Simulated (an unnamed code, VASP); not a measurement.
## Two plane-wave programs on CsPbCl3

INCAR

```
PREC = Accurate ; ENCUT = 520
EDIFF = 1E-7 ; ISMEAR = 0
SIGMA = 0.01 ; LREAL = False
LASPH = True ; NELM = 60
ALGO = Normal ; ISIF = 2
LWAVE = False ; LCHARG = True
GGA = PE ; LELF = True
LVHAR = True ; NBANDS = 30
```

Contents of KPOINTS:

```
Automatic mesh
0
Gamma
  4 4 4
```

File POSCAR:

```
CsPbCl3
1.0
    4.0183771931      2.3200111541      3.2805941812
   -4.0183771931      2.3200111541      3.2805941812
    0.0000000000     -4.6400223083      3.2805941812
Cs Pb Cl
1 1 3
Direct
    0.5000000000      0.5000000000      0.5000000000
    0.0000000000      0.0000000000      0.0000000000
    0.5000000000      0.0000606403      0.9999393597
    0.0000606403      0.9999393597      0.5000000000
    0.9999393597      0.5000000000      0.0000606403
```

Input for the unnamed code:

```yaml
crystal:
  lattice:
    - [4.0183771931, 2.3200111541, 3.2805941812]
    - [-4.0183771931, 2.3200111541, 3.2805941812]
    - [0.0, -4.6400223083, 3.2805941812]
  atoms:
    - { symbol: Cs, position: [0.5, 0.5, 0.5] }
    - { symbol: Pb, position: [0.0, 0.0, 0.0] }
    - { symbol: Cl, position: [0.5, 6.06403e-05, 0.9999393597] }
    - { symbol: Cl, position: [6.06403e-05, 0.9999393597, 0.5] }
    - { symbol: Cl, position: [0.9999393597, 0.5, 6.06403e-05] }
kpoints:
  mp_grid: { grid: [4, 4, 4] }
hamiltonian:
  xc: pbe
scf:
  occupations: { method: fixed }
  n_extra_bands: 5
output:
  forces: true
  stress: true
  eigenvalues: true
```

Alike in both runs: task single point; functional PBE; k mesh 4 × 4 × 4; no spin polarisation.

```csv
,VASP,unnamed code
version,VASP 6.6.1,unnamed code
potentials or method,"VASP PAW PBE potentials, release 64 (Cs_sv, Pb_d, Cl)","plane waves, PAW"
plane-wave cutoff (eV),520,420
occupations,"gaussian, width 0.01 eV",fixed
valence electrons in the cell,44,44
```

|  | VASP | unnamed code | unnamed code less VASP |
| --- | --- | --- | --- |
| gap on the k mesh at the Fermi level (eV) | 2.11 | 2.10 | -0.009 |
| pressure (GPa) | 0.7 | 0.7 | +0.05 |

Spin-orbit coupling is off throughout.

Cost of the runs:

|  | unnamed code | VASP |
| --- | --- | --- |
| wall time | 3.3 s | not given |
| run on | 2 threads | 1 core |
| processor | Arm Neoverse V1 | Intel Xeon 6975P-C (Granite Rapids) |
| launch command | `dft run input.yaml --threads 2 --pin off --max-ram 3686MiB --backend cpu --events-out ev --progress --plain --runs-dir out` | `mpirun -np 1 vasp_std > vasp.out` |

Each run was timed once on a shared host, so it is rough. A run may also have computed things that aren't shown. The unnamed code was a development build.
